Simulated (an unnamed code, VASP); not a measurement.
# LaAl2SnRu2 in VASP and in the unnamed code

File POSCAR:

```
LaAl2SnRu2
1.0
    4.5502420000      0.0000000000      0.0000000000
    0.0000000000      4.5502420000      0.0000000000
    0.0000000000      0.0000000000      6.1181060000
La Sn Al Ru
1 1 2 2
Direct
    0.0000000000      0.0000000000      0.5000000000
    0.0000000000      0.0000000000      0.0000000000
    0.5000000000      0.5000000000      0.2537000000
    0.5000000000      0.5000000000      0.7463000000
    0.0000000000      0.5000000000      0.0000000000
    0.5000000000      0.0000000000      0.0000000000
```

Contents of INCAR.step1:

```
PREC = Accurate
ENCUT = 620
ISMEAR = -1
SIGMA = 0.1
LREAL = F
LASPH = T
NELM = 200
NBANDS = 40
GGA = PE
ALGO = Normal
EDIFF = 1E-5
LWAVE = T
LCHARG = F
GGA_COMPAT = F
LMAXMIX = 6
```

Contents of INCAR.step2:

```
PREC = Accurate
ENCUT = 620
EDIFF = 1E-6
ISMEAR = -1
SIGMA = 0.1
LREAL = F
LASPH = T
NELM = 200
ALGO = Normal
ISIF = 2
LWAVE = F
LCHARG = F
METAGGA = R2SCAN
LMIXTAU = T
NBANDS = 40
ISTART = 1
GGA_COMPAT = F
LMAXMIX = 6
```

The input KPOINTS:

```
Automatic mesh
0
Gamma
  6 6 4
```

Input for the unnamed code:

```yaml
crystal:
  lattice:
    - [4.550242, 0.0, 0.0]
    - [0.0, 4.550242, 0.0]
    - [0.0, 0.0, 6.118106]
  atoms:
    - { symbol: La, position: [0.0, 0.0, 0.5] }
    - { symbol: Sn, position: [0.0, 0.0, 0.0] }
    - { symbol: Al, position: [0.5, 0.5, 0.2537] }
    - { symbol: Al, position: [0.5, 0.5, 0.7463] }
    - { symbol: Ru, position: [0.0, 0.5, 0.0] }
    - { symbol: Ru, position: [0.5, 0.0, 0.0] }
  symmetry: { tolerance: 0.0003 }
kpoints:
  mp_grid: { grid: [6, 6, 4], shift: [0, 0, 0] }
magnetization:
  spin_polarized: false
scf:
  occupations: { method: fermi_dirac }
hamiltonian:
  pseudopotentials: { kind: paw }
  xc: r2scan
basis:
  ecutwfc: 500
output:
  forces: true
  stress: true
  eigenvalues: true
```

Alike in both runs: task single point; functional r2SCAN; k mesh 6 × 6 × 4; no spin polarisation.

|  | VASP | unnamed code |
| --- | --- | --- |
| version | VASP 6.6.1 | unnamed code |
| potentials or method | VASP PAW PBE potentials, release 64 (La, Sn_d, Al, Ru_sv) | PAW plane waves |
| plane-wave cutoff (eV) | 620 | 500 |
| occupations | fermi-dirac, width 0.1 eV | fermi-dirac |
| valence electrons in the cell | 63 | 63 |

|  | VASP | unnamed code | unnamed code less VASP |
| --- | --- | --- | --- |
| gap on the k mesh at the Fermi level (eV) | none | none | - |
| pressure (GPa) | 10.8 | 10.5 | -0.34 |
| traceless stress, the component that is largest in VASP (GPa) | -14.02 | -13.61 | +0.406 |
| rms of the force components (eV/Å) | 0.216 | 0.217 | +0.0011 |

VASP's potentials were made for PBE, not for r2SCAN. Atom by atom the forces differ by 0.001 eV/Å (rms over components). A gap of «none» marks a metal or a gap that the smearing closes.

Spin-orbit coupling is off throughout.

How long it took:

- unnamed code: 22 s of wall time on 1 thread of an Intel Xeon Platinum 8259CL (Skylake/Cascade Lake), started by `dft run input.yaml --threads 1 --pin off --max-ram 2560MiB --backend cpu --events-out ev --progress --plain --runs-dir out`.

Each run was timed once on a host shared with other jobs, which can slow it. A time includes anything else that the run computed. The unnamed code was a development build. These times show the scale of the cost.
